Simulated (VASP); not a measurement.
# ScPd3 (Pm-3m) in VASP: a series of runs, part 2 of 2

VASP 6.6.1. Earlier steps stand in the parts before.

## (3) Single point, LDA

Input file INCAR:

```
  PREC = Accurate
  ENCUT = 500
  EDIFF = 1E-6
  ISMEAR = -1
  SIGMA = 0.2
  LREAL = F
  LASPH = T
  NELM = 120
  ALGO = Normal
  ISIF = 2
  LWAVE = F
  LCHARG = T
  GGA = CA
  LELF = T
  LVHAR = T
  NBANDS = 28
  GGA_COMPAT = F
```

Input file KPOINTS:

```
Automatic mesh
0
Gamma
  5 5 5
```

Input file POSCAR:

```
ScPd3
1.0
    3.9820000000      0.0000000000      0.0000000000
    0.0000000000      3.9820000000      0.0000000000
    0.0000000000      0.0000000000      3.9820000000
Sc Pd
1 3
Direct
    0.0000000000      0.0000000000      0.0000000000
    0.0000000000      0.5000000000      0.5000000000
    0.5000000000      0.0000000000      0.5000000000
    0.5000000000      0.5000000000      0.0000000000
```

Potentials or basis: VASP PAW LDA potentials, release 64 (Sc_sv, Pd).

On the command line:

```bash
$ cat potpaw_LDA.64/Sc_sv/POTCAR potpaw_LDA.64/Pd/POTCAR > POTCAR
$ mpirun -np 1 vasp_std > vasp.out
```

OUTCAR:

```text
PREC = Accurate
   ENCUT = 500
   EDIFF = 1E-6
   ISMEAR = -1
   LREAL = F
   LASPH = T
   NELM = 120
   ISIF = 2
   GGA = CA

 ion  position               nearest neighbor table
   1  0.000  0.000  0.000-   2 2.82   3 2.82   4 2.82   2 2.82   3 2.82   2 2.82   4 2.82   2 2.82
                             3 2.82   4 2.82   3 2.82   4 2.82
   2  0.000  0.500  0.500-   1 2.82   3 2.82   4 2.82   1 2.82   4 2.82   1 2.82   3 2.82   1 2.82
                             3 2.82   4 2.82   4 2.82   3 2.82
   3  0.500  0.000  0.500-   1 2.82   2 2.82   4 2.82   1 2.82   4 2.82   2 2.82   4 2.82   4 2.82
                             1 2.82   2 2.82   1 2.82   2 2.82
   4  0.500  0.500  0.000-   1 2.82   2 2.82   3 2.82   2 2.82   3 2.82   1 2.82   3 2.82   3 2.82
                             1 2.82   2 2.82   2 2.82   1 2.82

  LATTYP: Found a simple cubic cell.
 ALAT       =     3.9820000000

  Lattice vectors:

 A1 = (   3.9820000000,   0.0000000000,   0.0000000000)
 A2 = (   0.0000000000,   3.9820000000,   0.0000000000)
 A3 = (   0.0000000000,   0.0000000000,   3.9820000000)

Analysis of symmetry for initial positions (statically):
=====================================================================
 Subroutine PRICEL returns:
 Original cell was already a primitive cell.

 Routine SETGRP: Setting up the symmetry group for a
 simple cubic supercell.

 Subroutine GETGRP returns: Found 48 space group operations
 (whereof 48 operations were pure point group operations)
 out of a pool of 48 trial point group operations.

The static configuration has the point symmetry O_h .

Analysis of symmetry for dynamics (positions and initial velocities):
=====================================================================
 Subroutine PRICEL returns:
 Original cell was already a primitive cell.

 Routine SETGRP: Setting up the symmetry group for a
 simple cubic supercell.

 Subroutine GETGRP returns: Found 48 space group operations
 (whereof 48 operations were pure point group operations)
 out of a pool of 48 trial point group operations.

The dynamic configuration has the point symmetry O_h .

 Subroutine INISYM returns: Found 48 space group operations
 (whereof 48 operations are pure point group operations),
 and found     1 'primitive' translations

----------------------------------------------------------------------------------------

                                     Primitive cell

  volume of cell :      63.1399

  direct lattice vectors                    reciprocal lattice vectors
     3.982000000  0.000000000  0.000000000     0.251130085  0.000000000  0.000000000
     0.000000000  3.982000000  0.000000000     0.000000000  0.251130085  0.000000000
     0.000000000  0.000000000  3.982000000     0.000000000  0.000000000  0.251130085

  length of vectors
     3.982000000  3.982000000  3.982000000     0.251130085  0.251130085  0.251130085

  position of ions in fractional coordinates (direct lattice)
     0.000000000  0.000000000  0.000000000
     0.000000000  0.500000000  0.500000000
     0.500000000  0.000000000  0.500000000
     0.500000000  0.500000000  0.000000000

  ion indices of the primitive-cell ions
   primitive index   ion index
                 1           1
                 2           2
                 3           3
                 4           4

[... 26 lines left out ...]
 Following reciprocal coordinates:
            Coordinates               Weight
  0.000000  0.000000  0.000000      1.000000
  0.200000  0.000000  0.000000      6.000000
  0.400000  0.000000  0.000000      6.000000
  0.200000  0.200000  0.000000     12.000000
  0.400000  0.200000  0.000000     24.000000
  0.400000  0.400000  0.000000     12.000000
  0.200000  0.200000  0.200000      8.000000
  0.400000  0.200000  0.200000     24.000000
  0.400000  0.400000  0.200000     24.000000
  0.400000  0.400000  0.400000      8.000000
   k-points           NKPTS =     10   k-points in BZ     NKDIM =     10   number of bands    NBANDS=     28
   number of dos      NEDOS =    301   number of ions     NIONS =      4
   total plane-waves  NPLWV =  27000
   dimension x,y,z NGX =    30 NGY =   30 NGZ =   30
   dimension x,y,z NGXF=    60 NGYF=   60 NGZF=   60
   ions per type =               1   3
   NGX,Y,Z   is equivalent  to a cutoff of  12.52, 12.52, 12.52 a.u.
   NGXF,Y,Z  is equivalent  to a cutoff of  25.05, 25.05, 25.05 a.u.
 SYSTEM =  unknown system
   PREC   = accura    normal or accurate (medium, high low for compatibility)
   ISTART =      0    job   : 0-new  1-cont  2-samecut
   ICHARG =      2    charge: 1-file 2-atom 10-const
   ISPIN  =      1    spin polarized calculation?
   LNONCOLLINEAR =      F non collinear calculations
   LSORBIT =      F    spin-orbit coupling
   LASPH  =      T    aspherical Exc in radial PAW
   ENCUT  =  500.0 eV  36.75 Ry    6.06 a.u.   7.26  7.26  7.26*2*pi/ulx,y,z
   NELM   =    120;   NELMIN=  2; NELMDL= -5     # of ELM steps
   EDIFF  = 0.1E-05   stopping-criterion for ELM
   LREAL  =      F    real-space projection
   EDIFFG = 0.1E-04   stopping-criterion for IOM
   NSW    =      0    number of steps for IOM
   IBRION =     -1    ionic relax: 0-MD 1-quasi-New 2-CG
   NFREE  =      0    steps in history (QN), initial steepest desc. (CG)
   ISIF   =      2    stress and relaxation
   ISYM   =      2    0-nonsym 1-usesym 2-fastsym
   POTIM  = 0.5000    time-step for ionic-motion
   TEBEG  =    0.0;   TEEND  =   0.0 temperature during run
   PSTRESS=    0.0 pullay stress
   NELECT =      41.0000    total number of electrons
   NUPDOWN=      -1.0000    fix difference up-down
   EMIN   =  10.00;   EMAX   =-10.00  energy-range for DOS
   EFERMI =   0.00;   METHOD = LEGACY
   ISMEAR =    -1;   SIGMA  =   0.20  broadening in eV -4-tet -1-fermi 0-gaus
   EFERMI_NEDOS =   21; number of points for ismear=-14 and -15
   IALGO  =     38    algorithm
   IMIX   =      4    mixing-type and parameters
     AMIX     =   0.40;   BMIX     =  1.00
     AMIX_MAG =   1.60;   BMIX_MAG =  1.00
  volume/ion in A,a.u.               =      15.78       106.52
  Fermi-wavevector in a.u.,A,eV,Ry     =   1.417647  2.678965 27.343953  2.009724
  Thomas-Fermi vector in A             =   2.538856
   LORBIT       =      0    0 simple, 1 ext, 2 COOP (PROOUT), +10 PAW based schemes
   GGA     = CA    functional components
   LHFCALC =     F    Hartree Fock is set to
   AEXX    =    0.0000 exact exchange contribution
   IVDW    =     0    specifies the selected vdW correction
   LEPSILON=     F    determine dielectric tensor
   LRPA    =     F    only Hartree local field effects (RPA)
 non-spin polarized calculation
  energy-cutoff  :      500.00
  volume of cell :       63.14
 maximum number of plane-waves:      1611
 NGX is ok and might be reduce to    30

 number of electron      40.9999986 magnetization

 Free energy of the ion-electron system (eV)
  ---------------------------------------------------
  ext. energy  EPLUGINS =         0.00000000
  ---------------------------------------------------
  free energy    TOTEN  =       -29.84198244 eV

  energy without entropy =      -29.58387278  energy(sigma->0) =      -29.71292761

 E-fermi :   8.2870     XC(G=0): -12.8646

 val. band max:        8.2719162899   @ k =   0.4000   0.0000   0.0000
 cond. band min:       8.9046638241   @ k =   0.4000   0.4000   0.4000
 fundamental gap:      0.6327475341
 Fermi energy:         8.2869755739

 k-point     1 :       0.0000    0.0000    0.0000
  band No.  band energies     occupation
      1     -40.3782      2.00000
      2     -19.3517      2.00000
      3     -19.3517      2.00000
      4     -19.3517      2.00000
      5       1.5045      2.00000
      6       3.2733      2.00000
[... 299 lines left out ...]
     27      12.1084      0.00000
     28      12.1084      0.00000

------------------------ aborting loop because EDIFF is reached ----------------------------------------

  FORCE on cell =-STRESS in cart. coord.  units (eV):
  Direction    XX          YY          ZZ          XY          YZ          ZX
  --------------------------------------------------------------------------------------
  -------------------------------------------------------------------------------------
  Total       -3.6715886     -3.6715886     -3.6715886      0.0000000      0.0000000      0.0000000
  in kB      -93.1667244    -93.1667244    -93.1667244      0.0000000      0.0000000      0.0000000
  external PRESSURE =     -93.1667244 kB  Pullay stress =       0.0000000 kB

 VOLUME and BASIS-vectors are now :
 -----------------------------------------------------------------------------
  energy-cutoff  :      500.00
  volume of cell :       63.14
      direct lattice vectors                 reciprocal lattice vectors
     3.982000000  0.000000000  0.000000000     0.251130085  0.000000000  0.000000000
     0.000000000  3.982000000  0.000000000     0.000000000  0.251130085  0.000000000
     0.000000000  0.000000000  3.982000000     0.000000000  0.000000000  0.251130085

 POSITION                                       TOTAL-FORCE (eV/Angst)
 -----------------------------------------------------------------------------------
      0.00000      0.00000      0.00000         0.000000      0.000000      0.000000
      0.00000      1.99100      1.99100         0.000000      0.000000      0.000000
      1.99100      0.00000      1.99100         0.000000      0.000000      0.000000
      1.99100      1.99100      0.00000         0.000000      0.000000      0.000000
 -----------------------------------------------------------------------------------
    total drift:                                0.000000      0.000000     -0.000000

  FREE ENERGIE OF THE ION-ELECTRON SYSTEM (eV)
  ---------------------------------------------------
  free  energy   TOTEN  =       -29.8419824449 eV

  energy  without entropy=      -29.5838727775  energy(sigma->0) =      -29.71292761
```

stdout:

```text
POSCAR found type information on POSCAR ScPd
 POSCAR found :  2 types and       4 ions
 scaLAPACK will be used
 LDA part: xc-table for (Slater(with rela. corr.)+CA(PZ))
 , standard interpolation
 POSCAR, INCAR and KPOINTS ok, starting setup
 FFT: planning ... GRIDC
 FFT: planning ... GRID_SOFT
 FFT: planning ... GRID
 WAVECAR not read
 entering main loop
```

It took 38 s on 1 thread of Intel Xeon (Emerald Rapids), shared host; peak memory 0.15 GiB.

Results:

```yaml
Free_energy: -29.8420 eV
Pressure: -9.3 GPa
Band_gap_on_the_k_mesh: zero (an odd number of electrons rules out a gap without spin polarisation)
```

Levels at points of the mesh, in eV from the Fermi level:
```csv
k point,band 17,band 18,band 19,band 20,band 21,band 22,band 23,band 24
"(0.00, 0.00, 0.00)",-0.45,-0.02,-0.02,-0.02,2.87,2.87,3.20,3.20
```

Caveat: the cell stands under tension.

## (4) Single point, LDA

Input file INCAR:

```
PREC     = Accurate       # precision mode
ENCUT    = 500            # plane-wave cutoff, eV
EDIFF    = 1E-6           # SCF threshold, eV
ISMEAR   = -1             # smearing method
SIGMA    = 0.5            # smearing width, eV
LREAL    = False          # projectors in reciprocal space
LASPH    = True           # aspherical terms in the spheres
NELM     = 120            # most SCF steps
ALGO     = Normal         # electronic algorithm
ISIF     = 2              # what is computed and relaxed
LWAVE    = False          # write WAVECAR
LCHARG   = False          # write CHGCAR
NBANDS   = 28             # bands
GGA_COMPAT= False
```

KPOINTS is that of step 3.

POSCAR is that of step 3.

On the command line:

```bash
$ cat potpaw_LDA.64/Sc_sv/POTCAR potpaw_LDA.64/Pd/POTCAR > POTCAR
$ mpirun -np 1 vasp_std > vasp.out
```

It took 17 s on 1 thread of Intel Xeon (Emerald Rapids), shared host; peak memory 0.15 GiB.

The run converged. Its results:

- Free energy: -30.5535 eV
- Pressure: -6.9 GPa
- Band gap on the k mesh: zero (an odd number of electrons rules out a gap without spin polarisation)

Levels at points of the mesh, in eV from the Fermi level:
```tsv
k point	band 16	band 17	band 18	band 19	band 20	band 21	band 22	band 23	band 24	band 25
(0.00, 0.00, 0.00)	-1.46	-0.86	-0.44	-0.44	-0.44	2.65	2.65	2.87	2.87	2.87
```

Caveat: the cell stands under tension; so wide a smearing shifts energies and pressures.

## (5) Overview

```csv
smearing,gap on the mesh (eV),pressure (GPa)
fermi-dirac 0.1 eV,none,-9.6
fermi-dirac 0.2 eV,none,-9.3
fermi-dirac 0.5 eV,none,-6.9
```

Alike in all rows: task single point; level LDA; potentials or basis VASP PAW LDA potentials, release 64 (Sc_sv, Pd); no spin polarisation; cell as given; k mesh 5 × 5 × 5; cutoff (eV) 500.

Caveats: the cell stands under tension; so wide a smearing shifts energies and pressures (at least some runs).

Total energies depend on the potentials used, so only differences within one code and one set of settings carry meaning.

The gap in the log of VASP goes by the Fermi energy; the results here count the filled bands.